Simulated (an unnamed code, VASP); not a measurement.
**Zn3Cl2 in VASP and in the unnamed code**

```
Zn Cl
1.0
     1.70895    0.98666   11.37850
    -1.70895    0.98666   11.37850
     0.00000   -1.97332   11.37850
Zn Cl
3 2
Direct
  0.00000 0.00000 0.00000
  0.19426 0.19426 0.19426
  0.80574 0.80574 0.80574
  0.42829 0.42829 0.42829
  0.57171 0.57171 0.57171
```

Alike in both runs: functional PBE; k mesh 6 × 6 × 6; occupations gaussian, width 0.1 eV; no spin polarisation.

The unnamed code relaxed the structure, and its values are those at the end. VASP's run is a single point on that final structure, the one shown.

```csv
,VASP,unnamed code
version,VASP 6.6.1,unnamed code
potentials or method,"VASP PAW PBE potentials, release 64 (Zn, Cl)","scalar-relativistic, plane waves, PAW"
plane-wave cutoff (eV),520,420
valence electrons in the cell,50,50
```

VASP gave:

```
gap on the k mesh at the Fermi level (eV) : 0.55
least direct gap on the mesh (eV)         : 0.59
pressure (GPa)                            : 0.1
rms of the force components (eV/Å)        : 0.001
```

Task: Which values does the unnamed code return?

Result: gap on the k mesh at the Fermi level (eV): 0.55; least direct gap on the mesh (eV): 0.58; pressure (GPa): 0.0; rms of the force components (eV/Å): 0.007.

How long it took:

|  | VASP | unnamed code |
| --- | --- | --- |
| wall time | not given | 119 s |
| run on | 1 core | 1 thread |
| processor | Intel Xeon Platinum 8488C (Sapphire Rapids) | Intel Xeon Platinum 8259CL (Skylake/Cascade Lake) |
| launch command | `mpirun -np 1 vasp_std > vasp.out` | `dft run input.yaml --threads 1 --pin off --max-ram 2560MiB --backend cpu --events-out ev --progress --plain --runs-dir out` |

Each time is that of a single run on a host shared with other jobs, which can slow it. The unnamed code's time covers its whole relaxation, of 14 steps. The unnamed code was a development build.
